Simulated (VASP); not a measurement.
# Hf in VASP: further runs

The runs below take Hf through electric field gradients, with PBEsol.

Everything below comes from runs of VASP 6.6.1. Logs are shortened: lines on timing, memory, paths and dates and some standing lists are left out, and cuts for length are marked.

### Step 1. The cell of the first run

Symmetry: Im-3m, No. 229, cubic system. Conventional cell: a = 3.586 Å, b = 3.586 Å, c = 3.586 Å, α = 90.00°, β = 90.00°, γ = 90.00°. Hf (site symmetry m-3m) has 14 Hf at 3.11 to 3.59 Å within 4.1 Å.

This isn't the form of Hf at room conditions, which is hcp.

### Step 2. Electric field gradients, PBEsol (23.05 Å³/atom)

File INCAR:

```
SYSTEM = Hf
  ALGO = Normal
  EDIFF = 1E-8
  ENCUT = 400
  GGA = PS
  GGA_COMPAT = .False.
  ISIF = 2
  ISMEAR = -1
  LASPH = .True.
  LCHARG = .False.
  LEFG = .True.
  LREAL = .False.
  LWAVE = .False.
  NBANDS = 11
  NELM = 120
  PREC = Accurate
  SIGMA = 0.05
```

File KPOINTS:

```
k-points
0
Gamma
  14 14 14
  0 0 0
```

File POSCAR:

```
Hf
1.0
   -1.7928855410      1.7928855410      1.7928855410
    1.7928855410     -1.7928855410      1.7928855410
    1.7928855410      1.7928855410     -1.7928855410
Hf
1
Direct
    0.0000000000      0.0000000000      0.0000000000
```

Potentials or basis: VASP PAW PBE potentials, release 64 (Hf_pv).

On the command line:

```sh
$ cat potpaw_PBE.64/Hf_pv/POTCAR > POTCAR
$ mpirun -np 1 vasp_std > vasp.out
```

OUTCAR:

```text
SYSTEM = Hf
   EDIFF = 1E-8
   ENCUT = 400
   GGA = PS
   ISIF = 2
   ISMEAR = -1
   LASPH = .True.
   LREAL = .False.
   NELM = 120
   PREC = Accurate

 ion  position               nearest neighbor table
   1  0.000  0.000  0.000-

  LATTYP: Found a body centered cubic cell.
 ALAT       =     3.5857710820

  Lattice vectors:

 A1 = (  -1.7928855410,   1.7928855410,   1.7928855410)
 A2 = (   1.7928855410,  -1.7928855410,   1.7928855410)
 A3 = (   1.7928855410,   1.7928855410,  -1.7928855410)

Analysis of symmetry for initial positions (statically):
=====================================================================
 Subroutine PRICEL returns:
 Original cell was already a primitive cell.

 Routine SETGRP: Setting up the symmetry group for a
 body centered cubic supercell.

 Subroutine GETGRP returns: Found 48 space group operations
 (whereof 48 operations were pure point group operations)
 out of a pool of 48 trial point group operations.

The static configuration has the point symmetry O_h .

Analysis of symmetry for dynamics (positions and initial velocities):
=====================================================================
 Subroutine PRICEL returns:
 Original cell was already a primitive cell.

 Routine SETGRP: Setting up the symmetry group for a
 body centered cubic supercell.

 Subroutine GETGRP returns: Found 48 space group operations
 (whereof 48 operations were pure point group operations)
 out of a pool of 48 trial point group operations.

The dynamic configuration has the point symmetry O_h .

 Subroutine INISYM returns: Found 48 space group operations
 (whereof 48 operations are pure point group operations),
 and found     1 'primitive' translations

----------------------------------------------------------------------------------------

                                     Primitive cell

  volume of cell :      23.0525

  direct lattice vectors                    reciprocal lattice vectors
    -1.792885541  1.792885541  1.792885541     0.000000000  0.278880045  0.278880045
     1.792885541 -1.792885541  1.792885541     0.278880045  0.000000000  0.278880045
     1.792885541  1.792885541 -1.792885541     0.278880045  0.278880045  0.000000000

  length of vectors
     3.105368849  3.105368849  3.105368849     0.394395942  0.394395942  0.394395942

  position of ions in fractional coordinates (direct lattice)
     0.000000000  0.000000000  0.000000000

  ion indices of the primitive-cell ions
   primitive index   ion index
                 1           1

----------------------------------------------------------------------------------------

 KPOINTS: k-points

Automatic generation of k-mesh.
 Grid dimensions read from file:
 generate k-points for:   14   14   14

 Generating k-lattice:

  Cartesian coordinates                     Fractional coordinates (reciprocal lattice)
     0.000000000  0.019920003  0.019920003     0.071428571  0.000000000  0.000000000
     0.019920003  0.000000000  0.019920003     0.000000000  0.071428571  0.000000000
     0.019920003  0.019920003  0.000000000     0.000000000  0.000000000  0.071428571

  Length of vectors
     0.028171139  0.028171139  0.028171139

  Shift w.r.t. Gamma in fractional coordinates (k-lattice)
     0.000000000  0.000000000  0.000000000

 Subroutine IBZKPT returns following result:
 ===========================================

 Found    104 irreducible k-points:

 Following reciprocal coordinates:
            Coordinates               Weight
  0.000000  0.000000  0.000000      1.000000
  0.071429  0.000000  0.000000     12.000000
  0.142857  0.000000  0.000000     12.000000
  0.214286  0.000000  0.000000     12.000000
  0.285714  0.000000  0.000000     12.000000
  0.357143  0.000000  0.000000     12.000000
[... 16 lines left out ...]
  0.285714  0.285714  0.000000     24.000000
  0.357143  0.285714  0.000000     24.000000
 [... further k-points ...]
   k-points           NKPTS =    104   k-points in BZ     NKDIM =    104   number of bands    NBANDS=     11
   number of dos      NEDOS =    301   number of ions     NIONS =      1
   total plane-waves  NPLWV =   8000
   dimension x,y,z NGX =    20 NGY =   20 NGZ =   20
   dimension x,y,z NGXF=    40 NGYF=   40 NGZF=   40
   ions per type =               1
   NGX,Y,Z   is equivalent  to a cutoff of  10.71, 10.71, 10.71 a.u.
   NGXF,Y,Z  is equivalent  to a cutoff of  21.41, 21.41, 21.41 a.u.
 SYSTEM =  Hf
   PREC   = accura    normal or accurate (medium, high low for compatibility)
   ISTART =      0    job   : 0-new  1-cont  2-samecut
   ICHARG =      2    charge: 1-file 2-atom 10-const
   ISPIN  =      1    spin polarized calculation?
   LNONCOLLINEAR =      F non collinear calculations
   LSORBIT =      F    spin-orbit coupling
   LASPH  =      T    aspherical Exc in radial PAW
   ENCUT  =  400.0 eV  29.40 Ry    5.42 a.u.   5.06  5.06  5.06*2*pi/ulx,y,z
   NELM   =    120;   NELMIN=  2; NELMDL= -5     # of ELM steps
   EDIFF  = 0.1E-07   stopping-criterion for ELM
   LREAL  =      F    real-space projection
   EDIFFG = 0.1E-06   stopping-criterion for IOM
   NSW    =      0    number of steps for IOM
   IBRION =     -1    ionic relax: 0-MD 1-quasi-New 2-CG
   NFREE  =      0    steps in history (QN), initial steepest desc. (CG)
   ISIF   =      2    stress and relaxation
   ISYM   =      2    0-nonsym 1-usesym 2-fastsym
   POTIM  = 0.5000    time-step for ionic-motion
   TEBEG  =    0.0;   TEEND  =   0.0 temperature during run
   PSTRESS=    0.0 pullay stress
   NELECT =      10.0000    total number of electrons
   NUPDOWN=      -1.0000    fix difference up-down
   EMIN   =  10.00;   EMAX   =-10.00  energy-range for DOS
   EFERMI =   0.00;   METHOD = LEGACY
   ISMEAR =    -1;   SIGMA  =   0.05  broadening in eV -4-tet -1-fermi 0-gaus
   EFERMI_NEDOS =   21; number of points for ismear=-14 and -15
   IALGO  =     38    algorithm
   IMIX   =      4    mixing-type and parameters
     AMIX     =   0.40;   BMIX     =  1.00
     AMIX_MAG =   1.60;   BMIX_MAG =  1.00
  volume/ion in A,a.u.               =      23.05       155.57
  Fermi-wavevector in a.u.,A,eV,Ry     =   1.239279  2.341897 20.895982  1.535811
  Thomas-Fermi vector in A             =   2.373769
   LORBIT       =      0    0 simple, 1 ext, 2 COOP (PROOUT), +10 PAW based schemes
   GGA     = PS    functional components
   LHFCALC =     F    Hartree Fock is set to
   AEXX    =    0.0000 exact exchange contribution
   IVDW    =     0    specifies the selected vdW correction
   LEPSILON=     F    determine dielectric tensor
   LRPA    =     F    only Hartree local field effects (RPA)
 non-spin polarized calculation
  energy-cutoff  :      400.00
  volume of cell :       23.05
 maximum number of plane-waves:       432
   NGX = 11   NGY = 11   NGZ = 11

 number of electron      10.0000002 magnetization

 Free energy of the ion-electron system (eV)
  ---------------------------------------------------
  ext. energy  EPLUGINS =         0.00000000
  ---------------------------------------------------
  free energy    TOTEN  =       -10.29415386 eV

  energy without entropy =      -10.27642096  energy(sigma->0) =      -10.28528741

 E-fermi :   4.2064     XC(G=0): -11.2552

 val. band max:        4.1983045629   @ k =   0.2857   0.0714   0.0000
 cond. band min:       4.2132913381   @ k =   0.2857   0.2143   0.0000
 fundamental gap:      0.0149867752
 Fermi energy:         4.2064407724

 k-point     1 :       0.0000    0.0000    0.0000
  band No.  band energies     occupation
      1     -25.6804      2.00000
      2     -25.6804      2.00000
      3     -25.6804      2.00000
      4      -2.7265      2.00000
      5       5.7030      0.00000
      6       5.7030      0.00000
      7       5.7030      0.00000
      8       8.4107      0.00000
      9       8.4107      0.00000
     10      17.3965      0.00000
     11      17.3965      0.00000

 k-point     2 :       0.0714    0.0000    0.0000
  band No.  band energies     occupation
      1     -25.7197      2.00000
      2     -25.6927      2.00000
      3     -25.6805      2.00000
      4      -2.5439      2.00000
      5       5.5759      0.00000
      6       5.6533      0.00000
      7       5.8823      0.00000
      8       8.2097      0.00000
      9       8.4094      0.00000
     10      17.3515      0.00000
     11      17.5675      0.00000

 k-point     3 :       0.1429    0.0000    0.0000
  band No.  band energies     occupation
      1     -25.8283      2.00000
      2     -25.7272      2.00000
      3     -25.6809      2.00000
      4      -2.0203      2.00000
      5       5.2445      0.00000
      6       5.4304      0.00000
      7       6.4121      0.00000
      8       7.8915      0.00000
      9       8.4235      0.00000
     10      17.3497      0.00000
     11      17.9150      0.00000

 k-point     4 :       0.2143    0.0000    0.0000
  band No.  band energies     occupation
      1     -25.9815      2.00000
      2     -25.7766      2.00000
      3     -25.6814      2.00000
      4      -1.2324      2.00000
      5       4.8172      0.00001
      6       4.9954      0.00000
      7       7.2678      0.00000
      8       7.8384      0.00000
      9       8.4918      0.00000
     10      17.3438      0.00000
     11      17.8130      0.00000
[... 239 lines left out ...]
 k-point    22 :       0.3571    0.2143    0.0000
  band No.  band energies     occupation
      1     -26.3194      2.00000
      2     -26.0370      2.00000
      3     -25.7594      2.00000
      4       1.9991      2.00000
      5       3.6976      1.99992
      6       4.2360      0.71291
      7       8.1499      0.00000
      8       9.1883      0.00000
      9      12.3473      0.00000
     10      12.7224      0.00000
     11      16.0480      0.00000

 k-point    23 :       0.2857    0.2857    0.0000
  band No.  band energies     occupation
      1     -26.2788      2.00000
      2     -26.0807      2.00000
      3     -25.7689      2.00000
      4       2.3441      2.00000
      5       3.5104      2.00000
      6       4.0689      1.87985
      7       8.3698      0.00000
      8       8.9424      0.00000
      9      12.1077      0.00000
     10      12.9912      0.00000
     11      16.0547      0.00000

 k-point    24 :       0.3571    0.2857    0.0000
  band No.  band energies     occupation
      1     -26.2500      2.00000
      2     -26.1362      2.00000
      3     -25.7730      2.00000
      4       2.5823      2.00000
      5       3.6201      1.99998
      6       3.8740      1.99741
      7       8.5352      0.00000
      8       9.0159      0.00000
      9      11.3994      0.00000
     10      13.8765      0.00000
     11      15.2676      0.00000

 [... further k-points ...]

------------------------ aborting loop because EDIFF is reached ----------------------------------------

  FORCE on cell =-STRESS in cart. coord.  units (eV):
  Direction    XX          YY          ZZ          XY          YZ          ZX
  --------------------------------------------------------------------------------------
  -------------------------------------------------------------------------------------
  Total       -1.1270754     -1.1270754     -1.1270754      0.0000000     -0.0000000      0.0000000
  in kB      -78.3331973    -78.3331973    -78.3331973      0.0000000     -0.0000000      0.0000000
  external PRESSURE =     -78.3331973 kB  Pullay stress =       0.0000000 kB

 VOLUME and BASIS-vectors are now :
 -----------------------------------------------------------------------------
  energy-cutoff  :      400.00
  volume of cell :       23.05
      direct lattice vectors                 reciprocal lattice vectors
    -1.792885541  1.792885541  1.792885541     0.000000000  0.278880045  0.278880045
     1.792885541 -1.792885541  1.792885541     0.278880045  0.000000000  0.278880045
     1.792885541  1.792885541 -1.792885541     0.278880045  0.278880045  0.000000000

 POSITION                                       TOTAL-FORCE (eV/Angst)
 -----------------------------------------------------------------------------------
      0.00000      0.00000      0.00000         0.000000      0.000000      0.000000
 -----------------------------------------------------------------------------------
    total drift:                                0.000000      0.000000      0.000000

  FREE ENERGIE OF THE ION-ELECTRON SYSTEM (eV)
  ---------------------------------------------------
  free  energy   TOTEN  =       -10.2941538551 eV

  energy  without entropy=      -10.2764209647  energy(sigma->0) =      -10.28528741

 Electric field gradients (V/A^2)
---------------------------------------------------------------------
 ion       V_xx      V_yy      V_zz      V_xy      V_xz      V_yz
---------------------------------------------------------------------
   1      -0.000    -0.000     0.000     0.001     0.001     0.001
---------------------------------------------------------------------

 Electric field gradients after diagonalization (V/A^2)
 (convention: |V_zz| > |V_xx| > |V_yy|)
----------------------------------------------------------------------
 ion       V_xx      V_yy      V_zz     asymmetry (V_yy - V_xx)/ V_zz
----------------------------------------------------------------------
   1      -0.001    -0.001     0.002       0.000
----------------------------------------------------------------------

           NMR quadrupolar parameters

 Cq : quadrupolar parameter    Cq=e*Q*V_zz/h
 eta: asymmetry parameters     (V_yy - V_xx)/ V_zz
 Q  : nuclear electric quadrupole moment in mb (millibarn)
----------------------------------------------------------------------
 ion       Cq(MHz)       eta       Q (mb)
----------------------------------------------------------------------
   1       0.000       0.000       1.000
----------------------------------------------------------------------
```

Wall time 18 s (1 thread of Intel Xeon 8481C, shared host); peak memory 0.13 GiB.

What came out:

```
Free energy                             : -10.2942 eV
Pressure                                : -7.8 GPa
Band gap on the k mesh                  : zero (bands 5 and 6 overlap by 2.21 eV)
Largest electric field gradient by atom : under 0.05 V/Å² on every atom
```

Caveat: the cell stands under tension; the PAW data sets were made with another functional, which shifts forces and pressure a little; spin-orbit coupling is left out, which moves the levels of the heavy elements.

[end of part 1 of 2]
